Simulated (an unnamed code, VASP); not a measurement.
# TiO2: VASP beside the unnamed code

```xyz
3
Lattice="2.9270 0.0000 0.0000 -1.4635 2.5349 0.0000 0.0000 0.0000 32.0000" Properties=species:S:1:pos:R:3 pbc="T T T"
Ti    0.0000    0.0000   16.0000
O     0.0000    1.6899   16.9060
O     1.4635    0.8450   15.0940
```

Alike in both runs: task single point; functional PBE; dispersion D3(BJ); k mesh 9 × 9 × 1; occupations gaussian, width 0.02 eV; no spin polarisation.

|  | VASP | unnamed code |
| --- | --- | --- |
| version | VASP 6.6.1 | unnamed code |
| potentials or method | VASP PAW PBE potentials, release 64 (Ti_sv, O), cutoff 520 eV | scalar-relativistic, plane waves, PAW |
| valence electrons in the cell | 24 | 24 |

The unnamed code gave:

```
gap on the k mesh at the Fermi level (eV) : 2.97
least direct gap on the mesh (eV)         : 3.12
rms of the force components (eV/Å)        : 0.883
```

Q: Which values does VASP return?

A: gap on the k mesh at the Fermi level (eV): 2.94; least direct gap on the mesh (eV): 3.11; rms of the force components (eV/Å): 0.913.

Atom by atom the forces differ by 0.030 eV/Å (rms over components).

Time and hardware:

|  | VASP | unnamed code |
| --- | --- | --- |
| wall time | not given | 2.4 s |
| run on | 1 core | 1 thread |
| processor | Intel Xeon 6975P-C (Granite Rapids) | Intel Xeon 6975P-C (Granite Rapids) |
| launch command | `mpirun -np 1 vasp_std > vasp.out` | `dft run input.yaml --threads 1 --pin off --max-ram 3072MiB --backend cpu --events-out ev --progress --plain --runs-dir out` |

Each run was timed once on a shared host, so it is rough. A run may also have computed things that aren't shown. The unnamed code was a development build. These times show the scale of the cost.
